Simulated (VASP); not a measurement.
Runs of VASP 6.6.1 on NaI. The structure is cubic, space group Fm-3m (No. 225). The conventional cell has a = 6.473 Å, b = 6.473 Å, c = 6.473 Å, α = 90.00°, β = 90.00°, γ = 90.00°. Na (site symmetry m-3m) has 6 I at 3.24 Å within 4.3 Å. I (site symmetry m-3m) has 6 Na at 3.24 Å within 4.3 Å. 

| task | level | potentials or basis | cutoff (eV) | gap on the mesh (eV) | pressure (GPa) |
| --- | --- | --- | --- | --- | --- |
| electric field gradients | LDA | VASP PAW LDA potentials, release 64 (Na_pv, I) | 400 | (a) | -1.7 |
| single point | r2SCAN | VASP PAW PBE potentials, release 64 (Na_pv, I) | 550 | 4.44 | -0.2 |
| electric field gradients | PBEsol | VASP PAW PBE potentials, release 64 (Na_pv, I) | 400 | 3.51 | (b) |
| electric field gradients | r2SCAN | VASP PAW PBE potentials, release 64 (Na_pv, I) | 440 | 4.44 | -0.3 |

Alike in all rows: no spin polarisation; cell as given; k mesh 8 × 8 × 8; smearing fermi-dirac 0.02 eV.

Q: Estimate the missing entries.

A: (a) 3.35; (b) -0.6.

Caveats: spin-orbit coupling is left out, which moves the levels of the heavy elements; the PAW data sets were made with another functional, which shifts forces and pressure a little (at least some runs).

A k mesh can miss the band edges, and the runs leave out spin-orbit coupling on I.

Cost: 4 timed runs behind this (inputs of 2 atoms) took 15 s to 2.2 min of wall time each, on one MPI rank of AMD EPYC 7R13 (Zen 3). Of these: r2SCAN single point, 2.2 min. Launch command: `mpirun -np 1 vasp_std > vasp.out`. The hosts were shared with other jobs.
